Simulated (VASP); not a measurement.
# Pb (Im-3m) in VASP: electric field gradients with LDA

Aim: the electric field gradients of Pb with LDA.

Program: VASP 6.6.1. These are calculated values, not measurements. Logs are shortened: lines on timing, memory, paths and dates and some standing lists are left out, and cuts for length are marked.

## Step 1: The cell of the first run

Symmetry: Im-3m, No. 229, cubic system. Conventional cell: a = 3.996 Å, b = 3.996 Å, c = 3.996 Å, α = 90.00°, β = 90.00°, γ = 90.00°. Within 4.5 Å of Pb (site symmetry m-3m) lie 14 Pb at 3.46 to 4.00 Å.

## Step 2: Electric field gradients, LDA

INCAR reads:

```
SYSTEM = Pb
PREC = Accurate
ENCUT = 520
EDIFF = 1E-8
ISMEAR = -1
SIGMA = 0.05
LREAL = .False.
LASPH = .True.
NELM = 60
ALGO = Normal
ISIF = 2
LWAVE = .False.
LCHARG = .False.
LEFG = .True.
NBANDS = 13
```

KPOINTS reads:

```
Automatic mesh
0
Gamma
  13 13 13
  0 0 0
```

POSCAR reads:

```
Pb
1.0
   -1.9979355458      1.9979355458      1.9979355458
    1.9979355458     -1.9979355458      1.9979355458
    1.9979355458      1.9979355458     -1.9979355458
Pb
1
Direct
    0.0000000000      0.0000000000      0.0000000000
```

Potentials or basis: VASP PAW LDA potentials, release 64 (Pb_d).

On the command line:

```sh
cat potpaw_LDA.64/Pb_d/POTCAR > POTCAR
mpirun -np 1 vasp_std > vasp.out
```

OUTCAR:

```text
SYSTEM = Pb
   PREC = Accurate
   ENCUT = 520
   EDIFF = 1E-8
   ISMEAR = -1
   LREAL = .False.
   LASPH = .True.
   NELM = 60
   ISIF = 2

 ion  position               nearest neighbor table
   1  0.000  0.000  0.000-

  LATTYP: Found a body centered cubic cell.
 ALAT       =     3.9958710916

  Lattice vectors:

 A1 = (  -1.9979355458,   1.9979355458,   1.9979355458)
 A2 = (   1.9979355458,  -1.9979355458,   1.9979355458)
 A3 = (   1.9979355458,   1.9979355458,  -1.9979355458)

Analysis of symmetry for initial positions (statically):
=====================================================================
 Subroutine PRICEL returns:
 Original cell was already a primitive cell.

 Routine SETGRP: Setting up the symmetry group for a
 body centered cubic supercell.

 Subroutine GETGRP returns: Found 48 space group operations
 (whereof 48 operations were pure point group operations)
 out of a pool of 48 trial point group operations.

The static configuration has the point symmetry O_h .

Analysis of symmetry for dynamics (positions and initial velocities):
=====================================================================
 Subroutine PRICEL returns:
 Original cell was already a primitive cell.

 Routine SETGRP: Setting up the symmetry group for a
 body centered cubic supercell.

 Subroutine GETGRP returns: Found 48 space group operations
 (whereof 48 operations were pure point group operations)
 out of a pool of 48 trial point group operations.

The dynamic configuration has the point symmetry O_h .

 Subroutine INISYM returns: Found 48 space group operations
 (whereof 48 operations are pure point group operations),
 and found     1 'primitive' translations

----------------------------------------------------------------------------------------

                                     Primitive cell

  volume of cell :      31.9010

  direct lattice vectors                    reciprocal lattice vectors
    -1.997935546  1.997935546  1.997935546     0.000000000  0.250258323  0.250258323
     1.997935546 -1.997935546  1.997935546     0.250258323  0.000000000  0.250258323
     1.997935546  1.997935546 -1.997935546     0.250258323  0.250258323  0.000000000

  length of vectors
     3.460525876  3.460525876  3.460525876     0.353918715  0.353918715  0.353918715

  position of ions in fractional coordinates (direct lattice)
     0.000000000  0.000000000  0.000000000

  ion indices of the primitive-cell ions
   primitive index   ion index
                 1           1

----------------------------------------------------------------------------------------

 KPOINTS: Automatic mesh

Automatic generation of k-mesh.
 Grid dimensions read from file:
 generate k-points for:   13   13   13

 Generating k-lattice:

  Cartesian coordinates                     Fractional coordinates (reciprocal lattice)
     0.000000000  0.019250640  0.019250640     0.076923077  0.000000000  0.000000000
     0.019250640  0.000000000  0.019250640     0.000000000  0.076923077  0.000000000
     0.019250640  0.019250640  0.000000000     0.000000000  0.000000000  0.076923077

  Length of vectors
     0.027224517  0.027224517  0.027224517

  Shift w.r.t. Gamma in fractional coordinates (k-lattice)
     0.000000000  0.000000000  0.000000000

 Subroutine IBZKPT returns following result:
 ===========================================

 Found     84 irreducible k-points:

 Following reciprocal coordinates:
            Coordinates               Weight
  0.000000  0.000000  0.000000      1.000000
  0.076923  0.000000  0.000000     12.000000
  0.153846  0.000000  0.000000     12.000000
  0.230769  0.000000  0.000000     12.000000
  0.307692  0.000000  0.000000     12.000000
  0.384615  0.000000  0.000000     12.000000
[... 16 lines left out ...]
  0.153846  0.076923  0.076923     24.000000
  0.230769  0.076923  0.076923     24.000000
 [... further k-points ...]
   k-points           NKPTS =     84   k-points in BZ     NKDIM =     84   number of bands    NBANDS=     13
   number of dos      NEDOS =    301   number of ions     NIONS =      1
   total plane-waves  NPLWV =  21952
   dimension x,y,z NGX =    28 NGY =   28 NGZ =   28
   dimension x,y,z NGXF=    56 NGYF=   56 NGZF=   56
   ions per type =               1
   NGX,Y,Z   is equivalent  to a cutoff of  13.45, 13.45, 13.45 a.u.
   NGXF,Y,Z  is equivalent  to a cutoff of  26.90, 26.90, 26.90 a.u.
 SYSTEM =  Pb
   PREC   = accura    normal or accurate (medium, high low for compatibility)
   ISTART =      0    job   : 0-new  1-cont  2-samecut
   ICHARG =      2    charge: 1-file 2-atom 10-const
   ISPIN  =      1    spin polarized calculation?
   LNONCOLLINEAR =      F non collinear calculations
   LSORBIT =      F    spin-orbit coupling
   LASPH  =      T    aspherical Exc in radial PAW
   ENCUT  =  520.0 eV  38.22 Ry    6.18 a.u.   6.43  6.43  6.43*2*pi/ulx,y,z
   NELM   =     60;   NELMIN=  2; NELMDL= -5     # of ELM steps
   EDIFF  = 0.1E-07   stopping-criterion for ELM
   LREAL  =      F    real-space projection
   EDIFFG = 0.1E-06   stopping-criterion for IOM
   NSW    =      0    number of steps for IOM
   IBRION =     -1    ionic relax: 0-MD 1-quasi-New 2-CG
   NFREE  =      0    steps in history (QN), initial steepest desc. (CG)
   ISIF   =      2    stress and relaxation
   ISYM   =      2    0-nonsym 1-usesym 2-fastsym
   POTIM  = 0.5000    time-step for ionic-motion
   TEBEG  =    0.0;   TEEND  =   0.0 temperature during run
   PSTRESS=    0.0 pullay stress
   NELECT =      14.0000    total number of electrons
   NUPDOWN=      -1.0000    fix difference up-down
   EMIN   =  10.00;   EMAX   =-10.00  energy-range for DOS
   EFERMI =   0.00;   METHOD = LEGACY
   ISMEAR =    -1;   SIGMA  =   0.05  broadening in eV -4-tet -1-fermi 0-gaus
   EFERMI_NEDOS =   21; number of points for ismear=-14 and -15
   IALGO  =     38    algorithm
   IMIX   =      4    mixing-type and parameters
     AMIX     =   0.40;   BMIX     =  1.00
     AMIX_MAG =   1.60;   BMIX_MAG =  1.00
  volume/ion in A,a.u.               =      31.90       215.28
  Fermi-wavevector in a.u.,A,eV,Ry     =   1.244083  2.350976 21.058317  1.547743
  Thomas-Fermi vector in A             =   2.378365
   LORBIT       =      0    0 simple, 1 ext, 2 COOP (PROOUT), +10 PAW based schemes
   GGA     = CA    functional components
   LHFCALC =     F    Hartree Fock is set to
   AEXX    =    0.0000 exact exchange contribution
   IVDW    =     0    specifies the selected vdW correction
   LEPSILON=     F    determine dielectric tensor
   LRPA    =     F    only Hartree local field effects (RPA)
 non-spin polarized calculation
  energy-cutoff  :      520.00
  volume of cell :       31.90
 maximum number of plane-waves:       887
 NGX is ok and might be reduce to    28
   NGX = 13   NGY = 13   NGZ = 13

 number of electron      13.9999997 magnetization

 Free energy of the ion-electron system (eV)
  ---------------------------------------------------
  ext. energy  EPLUGINS =         0.00000000
  ---------------------------------------------------
  free energy    TOTEN  =        -4.18277205 eV

  energy without entropy =       -4.17793298  energy(sigma->0) =       -4.18035252

 E-fermi :   6.4580     XC(G=0): -10.2180

 val. band max:        6.4563767884   @ k =  -0.4615   0.4615   0.3846
 cond. band min:       6.4876230037   @ k =  -0.3077   0.3077   0.2308
 fundamental gap:      0.0312462153
 Fermi energy:         6.4579986115

 k-point     1 :       0.0000    0.0000    0.0000
  band No.  band energies     occupation
      1     -10.5779      2.00000
      2     -10.5779      2.00000
      3     -10.5779      2.00000
      4     -10.3664      2.00000
      5     -10.3664      2.00000
      6      -4.9861      2.00000
      7      13.5702      0.00000
      8      13.5702      0.00000
      9      13.5702      0.00000
     10      17.5317      0.00000
     11      17.5317      0.00000
     12      17.5317      0.00000
     13      17.6798      0.00000

 k-point     2 :       0.0769    0.0000    0.0000
  band No.  band energies     occupation
      1     -10.5821      2.00000
      2     -10.5724      2.00000
      3     -10.5592      2.00000
      4     -10.3711      2.00000
      5     -10.3668      2.00000
      6      -4.8721      2.00000
      7      12.4016      0.00000
      8      13.1965      0.00000
      9      13.4326      0.00000
     10      16.7121      0.00000
     11      17.1790      0.00000
     12      17.3999      0.00000
     13      18.4569      0.00000

 k-point     3 :       0.1538    0.0000    0.0000
  band No.  band energies     occupation
      1     -10.5937      2.00000
      2     -10.5596      2.00000
      3     -10.5070      2.00000
      4     -10.3827      2.00000
      5     -10.3680      2.00000
      6      -4.5308      2.00000
      7      10.2307      0.00000
      8      12.3555      0.00000
      9      13.0452      0.00000
     10      15.6921      0.00000
     11      16.5842      0.00000
     12      17.3862      0.00000
     13      19.2868      0.00000

 k-point     4 :       0.2308    0.0000    0.0000
  band No.  band energies     occupation
      1     -10.6100      2.00000
      2     -10.5491      2.00000
      3     -10.4321      2.00000
      4     -10.3934      2.00000
      5     -10.3696      2.00000
      6      -3.9673      2.00000
      7       7.9681      0.00000
      8      11.4302      0.00000
      9      12.5234      0.00000
     10      14.9103      0.00000
     11      16.0564      0.00000
     12      17.7423      0.00000
     13      19.7082      0.00000

 k-point     5 :       0.3077    0.0000    0.0000
  band No.  band energies     occupation
      1     -10.6272      2.00000
      2     -10.5503      2.00000
      3     -10.3946      2.00000
      4     -10.3713      2.00000
      5     -10.3511      2.00000
      6      -3.2038      2.00000
      7       5.8570      1.99999
      8      10.6254      0.00000
      9      12.0206      0.00000
     10      14.3569      0.00000
     11      15.6539      0.00000
     12      18.4074      0.00000
     13      20.1046      0.00000
[... 257 lines left out ...]
 k-point    22 :       0.0769    0.0769    0.0769
  band No.  band energies     occupation
      1     -10.5830      2.00000
      2     -10.5830      2.00000
      3     -10.4672      2.00000
      4     -10.3770      2.00000
      5     -10.3770      2.00000
      6      -4.3042      2.00000
      7       9.3783      0.00000
      8      11.8638      0.00000
      9      11.8638      0.00000
     10      16.7970      0.00000
     11      16.7970      0.00000
     12      18.1778      0.00000
     13      18.8466      0.00000

 k-point    23 :       0.1538    0.0769    0.0769
  band No.  band energies     occupation
      1     -10.5989      2.00000
      2     -10.5690      2.00000
      3     -10.4071      2.00000
      4     -10.3863      2.00000
      5     -10.3747      2.00000
      6      -3.7461      2.00000
      7       7.6342      0.00000
      8      10.4599      0.00000
      9      11.1925      0.00000
     10      16.6909      0.00000
     11      17.2100      0.00000
     12      18.3533      0.00000
     13      19.5530      0.00000

 k-point    24 :       0.2308    0.0769    0.0769
  band No.  band energies     occupation
      1     -10.6148      2.00000
      2     -10.5553      2.00000
      3     -10.3919      2.00000
      4     -10.3734      2.00000
      5     -10.3470      2.00000
      6      -2.9975      2.00000
      7       5.8336      1.99999
      8       9.3928      0.00000
      9      10.6292      0.00000
     10      16.2638      0.00000
     11      17.2676      0.00000
     12      18.7604      0.00000
     13      20.1984      0.00000

 [... further k-points ...]
[... 5 lines left out ...]
  --------------------------------------------------------------------------------------
  -------------------------------------------------------------------------------------
  Total       -0.7957737     -0.7957737     -0.7957737      0.0000000      0.0000000      0.0000000
  in kB      -39.9664689    -39.9664689    -39.9664689      0.0000000      0.0000000      0.0000000
  external PRESSURE =     -39.9664689 kB  Pullay stress =       0.0000000 kB

 VOLUME and BASIS-vectors are now :
 -----------------------------------------------------------------------------
  energy-cutoff  :      520.00
  volume of cell :       31.90
      direct lattice vectors                 reciprocal lattice vectors
    -1.997935546  1.997935546  1.997935546     0.000000000  0.250258323  0.250258323
     1.997935546 -1.997935546  1.997935546     0.250258323  0.000000000  0.250258323
     1.997935546  1.997935546 -1.997935546     0.250258323  0.250258323  0.000000000

 POSITION                                       TOTAL-FORCE (eV/Angst)
 -----------------------------------------------------------------------------------
      0.00000      0.00000      0.00000        -0.000000     -0.000000     -0.000000
 -----------------------------------------------------------------------------------
    total drift:                               -0.000000     -0.000000     -0.000000

  FREE ENERGIE OF THE ION-ELECTRON SYSTEM (eV)
  ---------------------------------------------------
  free  energy   TOTEN  =        -4.1827720544 eV

  energy  without entropy=       -4.1779329798  energy(sigma->0) =       -4.18035252

 Electric field gradients (V/A^2)
---------------------------------------------------------------------
 ion       V_xx      V_yy      V_zz      V_xy      V_xz      V_yz
---------------------------------------------------------------------
   1       0.000     0.000    -0.000    -0.001    -0.001    -0.001
---------------------------------------------------------------------

 Electric field gradients after diagonalization (V/A^2)
 (convention: |V_zz| > |V_xx| > |V_yy|)
----------------------------------------------------------------------
 ion       V_xx      V_yy      V_zz     asymmetry (V_yy - V_xx)/ V_zz
----------------------------------------------------------------------
   1       0.001     0.001    -0.001       0.000
----------------------------------------------------------------------

           NMR quadrupolar parameters

 Cq : quadrupolar parameter    Cq=e*Q*V_zz/h
 eta: asymmetry parameters     (V_yy - V_xx)/ V_zz
 Q  : nuclear electric quadrupole moment in mb (millibarn)
----------------------------------------------------------------------
 ion       Cq(MHz)       eta       Q (mb)
----------------------------------------------------------------------
   1      -0.000       0.000       1.000
----------------------------------------------------------------------
```

It took 12 s on 1 thread of Intel Xeon 6975P-C (Granite Rapids), shared host; peak memory 0.16 GiB.

Results:

```yaml
Free_energy: -4.1828 eV
Pressure: -4.0 GPa
Band_gap_on_the_k_mesh: zero (band 7 reaches 13.57 eV, above the bottom of band 8 at 4.65 eV)
```

Levels at points of the mesh, in eV from the Fermi level:
| k point | band 4 | band 5 | band 6 | band 7 | band 8 | band 9 | band 10 | band 11 |
| --- | --- | --- | --- | --- | --- | --- | --- | --- |
| (0.00, 0.00, 0.00) | -16.82 | -16.82 | -11.44 | 7.11 | 7.11 | 7.11 | 11.07 | 11.07 |

Caveat: without QUAD_EFG the Cq values of the log hold for a quadrupole moment of 1 mb, not for the nuclei; spin-orbit coupling is left out, which moves the levels of the heavy elements.
